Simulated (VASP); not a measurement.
Input of a VASP 6.6.1 run:

File INCAR:

```
PREC = Accurate
ENCUT = 400
EDIFF = 1E-6
ISMEAR = 0
SIGMA = 0.03
LREAL = F
LASPH = T
NELM = 120
ALGO = Normal
ISIF = 2
LWAVE = F
LCHARG = F
GGA = PE
NBANDS = 96
GGA_COMPAT = F
```

The input KPOINTS:

```
Automatic mesh
0
Gamma
  6 6 1
```

POSCAR

```
CdSe
1.0
    4.3815181418      0.0000000000      0.0000000000
   -2.1907590709      3.7945060179      0.0000000000
    0.0000000000      0.0000000000     32.1974521669
Cd Se
9 9
Direct
    0.0000000000      0.0000000000     -0.0000000175
    0.3333333333      0.6666666667      0.1111110936
    0.6666666667      0.3333333333      0.2222222047
    0.0000000000      0.0000000000      0.3333333158
    0.3333333333      0.6666666667      0.4444444269
    0.6666666667      0.3333333333      0.5555555380
    0.0000000000      0.0000000000      0.6666666491
    0.3333333333      0.6666666667      0.7777777602
    0.6666666667      0.3333333333      0.8888888713
    0.0000000000      0.0000000000      0.0833333114
    0.3333333333      0.6666666667      0.1944444225
    0.6666666667      0.3333333333      0.3055555337
    0.0000000000      0.0000000000      0.4166666448
    0.3333333333      0.6666666667      0.5277777559
    0.6666666667      0.3333333333      0.6388888670
    0.0000000000      0.0000000000      0.7499999781
    0.3333333333      0.6666666667      0.8611110892
    0.6666666667      0.3333333333      0.9722222003
```

Potentials or basis: VASP PAW PBE potentials, release 64 (Cd, Se).

The run is started by

```console
$ cat potpaw_PBE.64/Cd/POTCAR potpaw_PBE.64/Se/POTCAR > POTCAR
$ mpirun -np 1 vasp_std > vasp.out
```

Problem. Estimate the pressure.

Solution. -0.1 GPa.

Problem. Predict the band gap on the k mesh.

Solution. 0.49 eV.

Caveat: semilocal functionals underestimate gaps, and a narrow one can read as zero.

Time and hardware: the PBE single point behind this (18 atoms in its input) took 12 min of wall time on one MPI rank of AMD EPYC 9755. The host was shared with other jobs.
